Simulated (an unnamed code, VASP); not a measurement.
**Two plane-wave programs on InAs**

```
In As
1.0
     0.00000    2.92944    3.22238
     2.92944    0.00000    3.22238
     2.92944    2.92944    0.00000
In As
1 1
Direct
  0.00000 0.00000 0.00000
  0.75000 0.75000 0.75000
```

Alike in both runs: task single point; functional r2SCAN; k mesh 10 × 10 × 10; occupations gaussian, width 0.03 eV; no spin polarisation.

|  | VASP | unnamed code |
| --- | --- | --- |
| version | VASP 6.6.1 | unnamed code |
| potentials or method | VASP PAW PBE potentials, release 64 (In_d, As) | scalar-relativistic, plane waves, PAW |
| plane-wave cutoff (eV) | 520 | 500 |
| valence electrons in the cell | 18 | 28 |

VASP gave:

```
gap on the k mesh at the Fermi level (eV)                     : none
pressure (GPa)                                                : 1.7
traceless stress, the component that is largest in VASP (GPa) : -2.86
```

Problem. Which values does the unnamed code return?

Solution. gap on the k mesh at the Fermi level (eV): none; pressure (GPa): 1.7; traceless stress, the component that is largest in VASP (GPa): -2.85.

VASP's potentials were made for PBE, not for r2SCAN. A gap of «none» marks a metal or a gap that the smearing closes. The functional is the same, so the differences come from potentials, cutoffs and numerics. VASP's potentials hold 18 valence electrons a cell and the unnamed code's 28, so a difference there can come from the potentials and not from the codes.

Run times:

- unnamed code: 8.9 s of wall time on 1 thread of an AMD EPYC 9R45 (Zen 5), started by `dft run input.yaml --threads 1 --pin off --max-ram 2560MiB --backend cpu --events-out ev --progress --plain --runs-dir out`.

Each run was timed once on a host shared with other jobs, which can slow it. A run may also have computed things that aren't shown. The unnamed code was a development build. These times show the scale of the cost.
